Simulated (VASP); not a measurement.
# Au (Fm-3m) in VASP: a series of runs

The runs below take Au through relaxation of volume and atoms at fixed shape, single point, with LDA.

All numbers are computed with VASP 6.6.1; they aren't measurements. Logs are shortened: lines on timing, memory, paths and dates and some standing lists are left out, and cuts for length are marked.

## (1) The cell of the first run

Symmetry: Fm-3m, No. 225, cubic system. The conventional cell has a = 4.070 Å, b = 4.070 Å, c = 4.070 Å, α = 90.00°, β = 90.00°, γ = 90.00°. Au (site symmetry m-3m) has 12 Au at 2.88 Å within 3.8 Å.

## (2) Relaxation of volume and atoms at fixed shape, LDA

The input, INCAR:

```
SYSTEM = Au
  PREC = Accurate
  ENCUT = 500
  EDIFF = 1E-7
  ISMEAR = 1
  SIGMA = 0.1
  LREAL = .False.
  LASPH = .True.
  NELM = 120
  ALGO = Normal
  ISIF = 8
  LWAVE = .False.
  LCHARG = .False.
  IBRION = 2
  NSW = 50
  EDIFFG = -0.03
  GGA_COMPAT = .False.
  NELMIN = 4
```

The input, KPOINTS:

```
regular mesh
0
Gamma
  9 9 9
  0 0 0
```

The input, POSCAR:

```
Au
1.0
    2.8779250000      0.0000000000      0.0000000000
    1.4389625000      2.4923561602      0.0000000000
    1.4389625000      0.8307853867      2.3498159227
Au
1
Direct
    0.0000000000      0.0000000000      0.0000000000
```

Potentials or basis: VASP PAW LDA potentials, release 64 (Au).

Launch:

```bash
$ cat potpaw_LDA.64/Au/POTCAR > POTCAR
$ mpirun -np 1 vasp_std > vasp.out
```

OUTCAR:

```text
SYSTEM = Au
   PREC = Accurate
   ENCUT = 500
   EDIFF = 1E-7
   ISMEAR = 1
   LREAL = .False.
   LASPH = .True.
   NELM = 120
   ISIF = 8
   IBRION = 2
   NSW = 50
   EDIFFG = -0.03
   NELMIN = 4

 ion  position               nearest neighbor table
   1  0.000  0.000  0.000-

  LATTYP: Found a face centered cubic cell.
 ALAT       =     4.0700005665

  Lattice vectors:

 A1 = (   2.8779250000,   0.0000000000,   0.0000000000)
 A2 = (   1.4389625000,   2.4923561602,   0.0000000000)
 A3 = (   1.4389625000,   0.8307853867,   2.3498159227)

Analysis of symmetry for initial positions (statically):
=====================================================================
 Subroutine PRICEL returns:
 Original cell was already a primitive cell.

 Routine SETGRP: Setting up the symmetry group for a
 face centered cubic supercell.

 Subroutine GETGRP returns: Found 48 space group operations
 (whereof 48 operations were pure point group operations)
 out of a pool of 48 trial point group operations.

The static configuration has the point symmetry O_h .

Analysis of symmetry for dynamics (positions and initial velocities):
=====================================================================
 Subroutine PRICEL returns:
 Original cell was already a primitive cell.

 Routine SETGRP: Setting up the symmetry group for a
 face centered cubic supercell.

 Subroutine GETGRP returns: Found 48 space group operations
 (whereof 48 operations were pure point group operations)
 out of a pool of 48 trial point group operations.

The dynamic configuration has the point symmetry O_h .

 Subroutine INISYM returns: Found 48 space group operations
 (whereof 48 operations are pure point group operations),
 and found     1 'primitive' translations

----------------------------------------------------------------------------------------

                                     Primitive cell

  volume of cell :      16.8548

  direct lattice vectors                    reciprocal lattice vectors
     2.877925000  0.000000000  0.000000000     0.347472571 -0.200613383 -0.141855083
     1.438962500  2.492356160  0.000000000     0.000000000  0.401226765 -0.141855083
     1.438962500  0.830785387  2.349815923     0.000000000  0.000000000  0.425565250

  length of vectors
     2.877925000  2.877925000  2.877925000     0.425565250  0.425565250  0.425565250

  position of ions in fractional coordinates (direct lattice)
     0.000000000  0.000000000  0.000000000

  ion indices of the primitive-cell ions
   primitive index   ion index
                 1           1

----------------------------------------------------------------------------------------

 KPOINTS: regular mesh

Automatic generation of k-mesh.
 Grid dimensions read from file:
 generate k-points for:    9    9    9

 Generating k-lattice:

  Cartesian coordinates                     Fractional coordinates (reciprocal lattice)
     0.038608063 -0.022290376 -0.015761676     0.111111111  0.000000000  0.000000000
     0.000000000  0.044580752 -0.015761676     0.000000000  0.111111111  0.000000000
     0.000000000  0.000000000  0.047285028     0.000000000  0.000000000  0.111111111

  Length of vectors
     0.047285028  0.047285028  0.047285028

  Shift w.r.t. Gamma in fractional coordinates (k-lattice)
     0.000000000  0.000000000  0.000000000

 Subroutine IBZKPT returns following result:
 ===========================================

 Found     35 irreducible k-points:

 Following reciprocal coordinates:
            Coordinates               Weight
  0.000000  0.000000  0.000000      1.000000
  0.111111 -0.000000 -0.000000      8.000000
  0.222222  0.000000  0.000000      8.000000
  0.333333  0.000000  0.000000      8.000000
  0.444444  0.000000  0.000000      8.000000
  0.111111  0.111111  0.000000      6.000000
[... 16 lines left out ...]
 -0.333333  0.333333 -0.000000     12.000000
  0.444444  0.444444 -0.000000      6.000000
 [... further k-points ...]
   k-points           NKPTS =     35   k-points in BZ     NKDIM =     35   number of bands    NBANDS=      9
   number of dos      NEDOS =    301   number of ions     NIONS =      1
   total plane-waves  NPLWV =  13824
   dimension x,y,z NGX =    24 NGY =   24 NGZ =   24
   dimension x,y,z NGXF=    48 NGYF=   48 NGZF=   48
   ions per type =               1
   NGX,Y,Z   is equivalent  to a cutoff of  13.86, 13.86, 13.86 a.u.
   NGXF,Y,Z  is equivalent  to a cutoff of  27.73, 27.73, 27.73 a.u.
 SYSTEM =  Au
   PREC   = accura    normal or accurate (medium, high low for compatibility)
   ISTART =      0    job   : 0-new  1-cont  2-samecut
   ICHARG =      2    charge: 1-file 2-atom 10-const
   ISPIN  =      1    spin polarized calculation?
   LNONCOLLINEAR =      F non collinear calculations
   LSORBIT =      F    spin-orbit coupling
   LASPH  =      T    aspherical Exc in radial PAW
   ENCUT  =  500.0 eV  36.75 Ry    6.06 a.u.   5.25  5.25  5.25*2*pi/ulx,y,z
   NELM   =    120;   NELMIN=  4; NELMDL= -5     # of ELM steps
   EDIFF  = 0.1E-06   stopping-criterion for ELM
   LREAL  =      F    real-space projection
   EDIFFG = -.3E-01   stopping-criterion for IOM
   NSW    =     50    number of steps for IOM
   IBRION =      2    ionic relax: 0-MD 1-quasi-New 2-CG
   NFREE  =      1    steps in history (QN), initial steepest desc. (CG)
   ISIF   =      8    stress and relaxation
   ISYM   =      2    0-nonsym 1-usesym 2-fastsym
   POTIM  = 0.5000    time-step for ionic-motion
   TEBEG  =    0.0;   TEEND  =   0.0 temperature during run
   PSTRESS=    0.0 pullay stress
   NELECT =      11.0000    total number of electrons
   NUPDOWN=      -1.0000    fix difference up-down
   EMIN   =  10.00;   EMAX   =-10.00  energy-range for DOS
   EFERMI =   0.00;   METHOD = LEGACY
   ISMEAR =     1;   SIGMA  =   0.10  broadening in eV -4-tet -1-fermi 0-gaus
   EFERMI_NEDOS =   21; number of points for ismear=-14 and -15
   IALGO  =     38    algorithm
   IMIX   =      4    mixing-type and parameters
     AMIX     =   0.40;   BMIX     =  1.00
     AMIX_MAG =   1.60;   BMIX_MAG =  1.00
  volume/ion in A,a.u.               =      16.85       113.74
  Fermi-wavevector in a.u.,A,eV,Ry     =   1.420031  2.683470 27.435997  2.016489
  Thomas-Fermi vector in A             =   2.540989
   LORBIT       =      0    0 simple, 1 ext, 2 COOP (PROOUT), +10 PAW based schemes
   GGA     = CA    functional components
   LHFCALC =     F    Hartree Fock is set to
   AEXX    =    0.0000 exact exchange contribution
   IVDW    =     0    specifies the selected vdW correction
   LEPSILON=     F    determine dielectric tensor
   LRPA    =     F    only Hartree local field effects (RPA)
 conjugate gradient relaxation of ions
 non-spin polarized calculation
 Methfessel and Paxton  Order N= 1 SIGMA  =   0.10
  energy-cutoff  :      500.00
  volume of cell :       16.85
 maximum number of plane-waves:       440
 NGX is ok and might be reduce to    24

--------------------------------------- Ionic step        1  -------------------------------------------

 number of electron      10.9999999 magnetization

 Free energy of the ion-electron system (eV)
  ---------------------------------------------------
  ext. energy  EPLUGINS =         0.00000000
  ---------------------------------------------------
  free energy    TOTEN  =        -4.46823177 eV

  energy without entropy =       -4.46806199  energy(sigma->0) =       -4.46817518

------------------------ aborting loop because EDIFF is reached ----------------------------------------

  FORCE on cell =-STRESS in cart. coord.  units (eV):
  Direction    XX          YY          ZZ          XY          YZ          ZX
  --------------------------------------------------------------------------------------
  -------------------------------------------------------------------------------------
  Total       -0.2795931     -0.2795931     -0.2795931     -0.0000000      0.0000000     -0.0000000
  in kB      -26.5774705    -26.5774705    -26.5774705     -0.0000000      0.0000000     -0.0000000
  external PRESSURE =     -26.5774705 kB  Pullay stress =       0.0000000 kB

 VOLUME and BASIS-vectors are now :
 -----------------------------------------------------------------------------
  energy-cutoff  :      500.00
  volume of cell :       16.85
      direct lattice vectors                 reciprocal lattice vectors
     2.877925000  0.000000000  0.000000000     0.347472571 -0.200613383 -0.141855083
     1.438962500  2.492356160  0.000000000     0.000000000  0.401226765 -0.141855083
     1.438962500  0.830785387  2.349815923     0.000000000  0.000000000  0.425565250

 POSITION                                       TOTAL-FORCE (eV/Angst)
 -----------------------------------------------------------------------------------
      0.00000      0.00000      0.00000        -0.000000      0.000000      0.000000
 -----------------------------------------------------------------------------------
    total drift:                               -0.000000     -0.000000      0.000000

  FREE ENERGIE OF THE ION-ELECTRON SYSTEM (eV)
  ---------------------------------------------------
  free  energy   TOTEN  =        -4.4682317694 eV

  energy  without entropy=       -4.4680619892  energy(sigma->0) =       -4.46817518

--------------------------------------- Ionic step        2  -------------------------------------------

 number of electron      11.0000000 magnetization

 E-fermi :  10.0569     XC(G=0): -13.2833

 val. band max:        9.7722242308   @ k =   0.4444   0.3333  -0.0000
 cond. band min:      10.0881670094   @ k =   0.4444   0.4444  -0.0000
 fundamental gap:      0.3159427786
 Fermi energy:        10.0568841037

 k-point     1 :       0.0000    0.0000    0.0000
  band No.  band energies     occupation
      1      -0.2878      2.00000
      2       5.1925      2.00000
      3       5.1925      2.00000
      4       5.1925      2.00000
      5       6.8759      2.00000
      6       6.8759      2.00000
      7      24.5881      0.00000
      8      28.8393      0.00000
      9      28.8393      0.00000

 k-point     2 :       0.1111   -0.0000   -0.0000
  band No.  band energies     occupation
      1       0.1560      2.00000
      2       5.0505      2.00000
      3       5.3402      2.00000
      4       5.3402      2.00000
      5       6.8155      2.00000
      6       6.8155      2.00000
      7      25.1014      0.00000
      8      26.6722      0.00000
      9      29.4081      0.00000
[... 286 lines left out ...]
 POSITION                                       TOTAL-FORCE (eV/Angst)
 -----------------------------------------------------------------------------------
      2.83911      0.00000      0.00000        -0.000000      0.000000      0.000000
 -----------------------------------------------------------------------------------
    total drift:                               -0.000000     -0.000000     -0.000000

  FREE ENERGIE OF THE ION-ELECTRON SYSTEM (eV)
  ---------------------------------------------------
  free  energy   TOTEN  =        -4.4629175648 eV

  energy  without entropy=       -4.4627528805  energy(sigma->0) =       -4.46286267

--------------------------------------- Ionic step        3  -------------------------------------------

 number of electron      10.9999999 magnetization

 Free energy of the ion-electron system (eV)
  ---------------------------------------------------
  ext. energy  EPLUGINS =         0.00000000
  ---------------------------------------------------
  free energy    TOTEN  =        -4.47023971 eV

  energy without entropy =       -4.47007007  energy(sigma->0) =       -4.47018316

 E-fermi :   9.6552     XC(G=0): -13.1279

 val. band max:        9.3100899664   @ k =   0.4444   0.3333  -0.0000
 cond. band min:       9.6863905537   @ k =   0.4444   0.4444  -0.0000
 fundamental gap:      0.3763005873
 Fermi energy:         9.6552328570

 k-point     1 :       0.0000    0.0000    0.0000
  band No.  band energies     occupation
      1      -0.4665      2.00000
      2       4.8738      2.00000
      3       4.8738      2.00000
      4       4.8738      2.00000
      5       6.4808      2.00000
      6       6.4808      2.00000
      7      24.1671      0.00000
      8      28.2630      0.00000
      9      28.2630      0.00000

 k-point     2 :       0.1111   -0.0000   -0.0000
  band No.  band energies     occupation
      1      -0.0332      2.00000
      2       4.7396      2.00000
      3       5.0155      2.00000
      4       5.0155      2.00000
      5       6.4243      2.00000
      6       6.4243      2.00000
      7      24.6373      0.00000
      8      26.0988      0.00000
      9      28.7954      0.00000
[... 286 lines left out ...]
 POSITION                                       TOTAL-FORCE (eV/Angst)
 -----------------------------------------------------------------------------------
      0.00000      0.00000      0.00000         0.000000      0.000000      0.000000
 -----------------------------------------------------------------------------------
    total drift:                               -0.000000     -0.000000     -0.000000

  FREE ENERGIE OF THE ION-ELECTRON SYSTEM (eV)
  ---------------------------------------------------
  free  energy   TOTEN  =        -4.4702397094 eV

  energy  without entropy=       -4.4700700667  energy(sigma->0) =       -4.47018316

 reached required accuracy - stopping structural energy minimisation
```

Wall time 7.8 s (1 thread of Intel Xeon 8481C, shared host); peak memory 0.14 GiB.

What came out:

```
Free energy                           : -4.4702 eV
Relaxed volume                        : 16.62 Å³/atom
Relaxed cell                          : a = 2.864 Å, b = 2.864 Å, c = 2.864 Å, α = 60.00°, β = 60.00°, γ = 60.00°
Space group after relaxing (to 0.1 Å) : Fm-3m (No. 225)
Energy gained by relaxing             : 2.0 meV/atom
Ionic steps                           : 3
Pressure after relaxing               : 0.0 GPa
Band gap on the k mesh                : zero (an odd number of electrons rules out a gap without spin polarisation)
```

The path:
```
step  energy change (eV)  largest force (eV/Å)  pressure (GPa)  volume (Å³)
   1              0.0000                0.0000           -2.66        16.85
   2              0.0053                0.0000            5.56        16.18
   3             -0.0020                0.0000           -0.03        16.62
```

Final structure:
```cif
data_structure
_symmetry_space_group_name_H-M 'P 1'
_symmetry_Int_Tables_number 1
_cell_length_a 2.8644
_cell_length_b 2.8644
_cell_length_c 2.8644
_cell_angle_alpha 60.000
_cell_angle_beta 60.000
_cell_angle_gamma 60.000
_cell_volume 16.62
loop_
_atom_site_label
_atom_site_type_symbol
_atom_site_fract_x
_atom_site_fract_y
_atom_site_fract_z
_atom_site_occupancy
Au1 Au 0.00000 0.00000 0.00000 1
```

Caveat: spin-orbit coupling is left out, which moves the levels of the heavy elements.

## (3) Single point, LDA

This run uses another cell than the first one, of 16.57 Å³/atom.

The input, INCAR:

```
ALGO = Normal
EDIFF = 1E-6
ENCUT = 500
GGA_COMPAT = F
ISIF = 2
ISMEAR = 1
LASPH = T
LCHARG = F
LREAL = F
LWAVE = F
NBANDS = 12
NELM = 120
PREC = Accurate
SIGMA = 0.1
```

The input, KPOINTS:

```
k-points
0
Gamma
  9 9 9
```

The input, POSCAR:

```
Au
1.0
    2.8618186448      0.0000000000      0.0000000000
    1.4309093224      2.4784076474      0.0000000000
    1.4309093224      0.8261358825      2.3366651387
Au
1
Direct
    0.0000000000      0.0000000000      0.0000000000
```

Potentials or basis: VASP PAW LDA potentials, release 64 (Au).

Launch:

```bash
$ cat potpaw_LDA.64/Au/POTCAR > POTCAR
$ mpirun -np 1 vasp_std > vasp.out
```

Run time: 5.7 s. Hardware: 1 thread of Intel Xeon 8481C, shared host; peak memory 0.13 GiB.

The run converged. Its results:

```
Free energy            : -4.4699 eV
Pressure               : 0.5 GPa
Band gap on the k mesh : zero (an odd number of electrons rules out a gap without spin polarisation)
```

Levels at points of the mesh, in eV from the Fermi level:
```
           k point  band 2  band 3  band 4  band 5  band 6  band 7  band 8  band 9  band 10  band 11
(0.00, 0.00, 0.00)   -4.79   -4.79   -4.79   -3.18   -3.18   14.51   18.63   18.63    18.63    23.74
```

Caveat: spin-orbit coupling is left out, which moves the levels of the heavy elements.

The gap in the log of VASP goes by the Fermi energy; the results here count the filled bands.